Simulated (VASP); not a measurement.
Set up this calculation in VASP 6.6.1, as the native input.

```
Task                   : electric field gradients
Functional             : r2SCAN
Potentials or basis    : VASP PAW PBE potentials, release 64 (B, As, Pb_d, O)
Cutoff                 : 520 eV
k mesh                 : 4 × 4 × 3
Occupations            : fermi-dirac, width 0.02 eV
Spin                   : no spin polarisation
Dipole correction      : no
Further INCAR settings : LREAL = Auto; ALGO = Normal; EDIFF = 1e-08; NBANDS = 96
```

The system is BAsPbO5.

```xyz
24
Lattice="7.2658 0.0000 0.0000 -3.6329 6.2924 0.0000 0.0000 0.0000 7.0125" Properties=species:S:1:pos:R:3 pbc="T T T"
B     0.4277    0.5876    3.9719
B     3.9280    5.6282    1.6344
B     6.5430    0.0765    6.3094
As   -1.4588    2.5490    4.9873
As   -0.6960    6.2813    2.6498
As    2.1548    3.7545    0.3124
Pb   -0.7495    6.2821    6.1539
Pb    2.1823    3.8004    3.8164
Pb   -1.4328    2.5023    1.4789
O     7.0629    0.2703    0.6416
O     3.5002    5.9815    2.9791
O     0.3355    0.0405    5.3166
O    -1.0094    3.7196    6.1261
O     0.0931    5.3067    3.7886
O     0.9163    3.5584    1.4511
O     3.5270    4.1811    1.3414
O     1.8814    0.9639    3.6789
O     5.4904    1.1474    6.0164
O     2.4712    2.5062    6.2375
O     3.8598    0.8870    1.5625
O     4.5678    2.8992    3.9000
O     1.9901    5.1374    6.2364
O    -1.8112    5.4471    1.5614
O    -0.1788    2.0002    3.8989
```

These files were run (other wordings do the same):

POSCAR

```
BAsPbO5
1.0
    7.2657880117      0.0000000000      0.0000000000
   -3.6328940058      6.2923569966      0.0000000000
    0.0000000000      0.0000000000      7.0124680000
B As Pb O
3 3 3 15
Direct
    0.1055540000      0.0933900000      0.5664040000
    0.9878360000      0.8944460000      0.2330706667
    0.9066100000      0.0121640000      0.8997373333
    0.0017630000      0.4050920000      0.7112100000
    0.4033290000      0.9982370000      0.3778766667
    0.5949080000      0.5966710000      0.0445433333
    0.3960320000      0.9983640000      0.8775600000
    0.6023320000      0.6039680000      0.5442266667
    0.0016360000      0.3976680000      0.2108933333
    0.9935610000      0.0429600000      0.0914950000
    0.9570400000      0.9506010000      0.4248283333
    0.0493990000      0.0064390000      0.7581616667
    0.1566380000      0.5911310000      0.8735980000
    0.4344930000      0.8433620000      0.5402646667
    0.4088690000      0.5655070000      0.2069313333
    0.8176580000      0.6644760000      0.1912850000
    0.3355240000      0.1531820000      0.5246183333
    0.8468180000      0.1823420000      0.8579516667
    0.5392550000      0.3982940000      0.8894840000
    0.6017060000      0.1409610000      0.2228173333
    0.8590390000      0.4607450000      0.5561506667
    0.6821190000      0.8164490000      0.8893300000
    0.1835510000      0.8656700000      0.2226633333
    0.1343300000      0.3178810000      0.5559966667
```

INCAR.step1

```
SYSTEM = BAsPbO5
ALGO = Normal
EDIFF = 1E-4
ENCUT = 520
GGA = PE
ISMEAR = -1
LASPH = .TRUE.
LCHARG = .FALSE.
LREAL = Auto
LWAVE = .TRUE.
NBANDS = 96
NELM = 100
PREC = Accurate
SIGMA = 0.02
```

INCAR.step2

```
SYSTEM = BAsPbO5
ALGO = Normal
EDIFF = 1E-8
ENCUT = 520
ISIF = 2
ISMEAR = -1
ISTART = 1
LASPH = .TRUE.
LCHARG = .FALSE.
LEFG = .TRUE.
LMIXTAU = .TRUE.
LREAL = Auto
LWAVE = .FALSE.
METAGGA = R2SCAN
NBANDS = 96
NELM = 100
PREC = Accurate
SIGMA = 0.02
```

KPOINTS

```
k-points
0
G
  4 4 3
  0 0 0
```

Potentials or basis: VASP PAW PBE potentials, release 64 (B, As, Pb_d, O).

The run is started by

```console
$ cat potpaw_PBE.64/B/POTCAR potpaw_PBE.64/As/POTCAR potpaw_PBE.64/Pb_d/POTCAR potpaw_PBE.64/O/POTCAR > POTCAR
$ cp INCAR.step1 INCAR
$ mpirun -np 1 vasp_std > vasp.out
$ cp INCAR.step2 INCAR
$ mpirun -np 1 vasp_std > vasp.out
```

Results of the run:

* Pressure: -5.3 GPa
* Largest force: 0.760 eV/Å
* Band gap on the k mesh: 4.05 eV (least direct gap 4.24 eV)
* Largest electric field gradient by atom: B -9.6; As +111.9; Pb -90.7; O +98.7, +146.5, +123.3, +148.9, +126.1 (each value once) V/Å²

Caveat: the cell stands under tension; without QUAD_EFG the Cq values of the log hold for a quadrupole moment of 1 mb, not for the nuclei; the PAW data sets were made with another functional, which shifts forces and pressure a little; spin-orbit coupling is left out, which moves the levels of the heavy elements.

Run time: 18 min on 1 thread of Intel(R) Xeon(R) 6975P-C (Granite Rapids) (shared host), peak memory 0.55 GiB.
